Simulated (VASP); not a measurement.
A run of VASP 6.6.1 is set up as follows.

File INCAR:

```
PREC     = Accurate       # precision mode
ENCUT    = 500            # plane-wave cutoff, eV
EDIFF    = 1E-6           # SCF threshold, eV
ISMEAR   = -1             # smearing method
SIGMA    = 0.02           # smearing width, eV
LREAL    = F              # projectors in reciprocal space
LASPH    = T              # aspherical terms in the spheres
NELM     = 120            # most SCF steps
ALGO     = Normal         # electronic algorithm
ISIF     = 2              # what is computed and relaxed
LWAVE    = F              # write WAVECAR
LCHARG   = T              # write CHGCAR
GGA      = PE             # functional
LELF     = T              # ELF
LVHAR    = T            
NBANDS   = 15             # bands
ISYM     = 0            
GGA_COMPAT= F
```

Contents of KPOINTS:

```
Automatic mesh
0
Gamma
  6 6 6
  0.5 0.5 0.5
```

POSCAR

```
SiS2
1.0
    0.0000000000      2.9469662673      2.9469662673
    2.9469662673      0.0000000000      2.9469662673
    2.9469662673      2.9469662673      0.0000000000
Si S
1 2
Direct
    0.0000000000      0.0000000000      0.0000000000
    0.2500000000      0.2500000000      0.2500000000
    0.7500000000      0.7500000000      0.7500000000
```

Potentials or basis: VASP PAW PBE potentials, release 64 (Si, S).

Command:

```bash
$ cat potpaw_PBE.64/Si/POTCAR potpaw_PBE.64/S/POTCAR > POTCAR
$ mpirun -np 1 vasp_std > vasp.out
```

Task: What does it give for the pressure?

Result: 1.4 GPa.

Task: What does it give for the band gap on the k mesh?

Result: Zero (bands 8 and 9 overlap by 1.32 eV).

Timing: the PBE single point behind this (3 atoms in its input) took 8.3 min of wall time on one MPI rank of Intel Xeon 8259CL. The host was shared with other jobs, which can slow a run.
